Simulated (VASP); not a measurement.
A run of VASP 6.6.1 is set up as follows.

File INCAR:

```
SYSTEM = KBr
PREC     = Accurate       ! precision mode
ENCUT    = 520            ! plane-wave cutoff, eV
EDIFF    = 1E-7           ! SCF threshold, eV
ISMEAR   = 0              ! smearing method
SIGMA    = 0.01           ! smearing width, eV
LREAL    = .False.        ! projectors in reciprocal space
LASPH    = .True.         ! aspherical terms in the spheres
NELM     = 100            ! most SCF steps
ALGO     = Normal         ! electronic algorithm
ISIF     = 2              ! what is computed and relaxed
LWAVE    = .False.        ! write WAVECAR
LCHARG   = .True.         ! write CHGCAR
GGA      = PE             ! functional
LELF     = .True.         ! ELF
LVHAR    = .True.       
NBANDS   = 15             ! bands
```

Contents of KPOINTS:

```
regular mesh
0
Gamma
  4 4 4
  0 0 0
```

Contents of POSCAR:

```
KBr
1.0
    0.0000000000      3.3024865979      3.3024865979
    3.3024865979      0.0000000000      3.3024865979
    3.3024865979      3.3024865979      0.0000000000
K Br
1 1
Direct
    0.0000000000      0.0000000000      0.0000000000
    0.5000000000      0.5000000000      0.5000000000
```

Potentials or basis: VASP PAW PBE potentials, release 64 (K_sv, Br).

Command:

```sh
$ cat potpaw_PBE.64/K_sv/POTCAR potpaw_PBE.64/Br/POTCAR > POTCAR
$ mpirun -np 1 vasp_std > vasp.out
```

(1) What does it give for the pressure?

(2) What does it give for the band gap on the k mesh?

Answers

(1) 0.7 GPa.

(2) 4.43 eV.

A run of the PBE single point behind this (2 atoms in its input) needed 12 s (wall time) on one MPI rank of Intel Xeon Platinum 8488C (Sapphire Rapids). The host was shared with other jobs, which can slow a run.
